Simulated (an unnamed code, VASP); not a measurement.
## One calculation of HfBi2O2, two programs

```xyz
5
Lattice="3.2497 0.0000 0.0000 -1.6248 2.8143 0.0000 0.0000 0.0000 11.5399" Properties=species:S:1:pos:R:3 pbc="T T T"
Hf    0.0000    1.8762    5.7699
Bi    0.0000    0.0000   10.0650
Bi    0.0000    0.0000    1.4749
O     1.6248    0.9381    4.6059
O     1.6248    0.9381    6.9339
```

Alike in both runs: task relaxation of cell and atoms; functional PBE; k mesh 12 × 12 × 4; occupations gaussian, width 0.1 eV; no spin polarisation.

```csv
,VASP,unnamed code
version,VASP 6.6.1,unnamed code
potentials or method,"VASP PAW PBE potentials, release 64 (Hf_pv, Bi_d, O)","scalar-relativistic, plane waves, PAW"
plane-wave cutoff (eV),600,420
valence electrons in the cell,52,68
```

```csv
,VASP,unnamed code,unnamed code less VASP
"gap on the k mesh at the Fermi level, each at its own relaxed structure (eV)",none,none,-
relaxed volume (Å³/atom),20.78,21.01,+0.233
relaxed length of the cell vector where the two differ most in proportion (Å),11.459,11.533,+0.0740
```

A gap of «none» marks a metal or a gap that the smearing closes. VASP's potentials hold 52 valence electrons a cell and the unnamed code's 68, so a difference there can come from the potentials and not from the codes.

Spin-orbit coupling is off throughout.

Run times:

- unnamed code: 66 s of wall time on 1 thread of an Intel Xeon 6975P-C (Granite Rapids), started by `dft run input.yaml --threads 1 --pin off --max-ram 2560MiB --backend cpu --events-out ev --progress --plain --runs-dir out`.

Each run was timed once on a shared host, so it is rough. The unnamed code's time covers its whole relaxation, of 6 steps. The unnamed code was a development build.
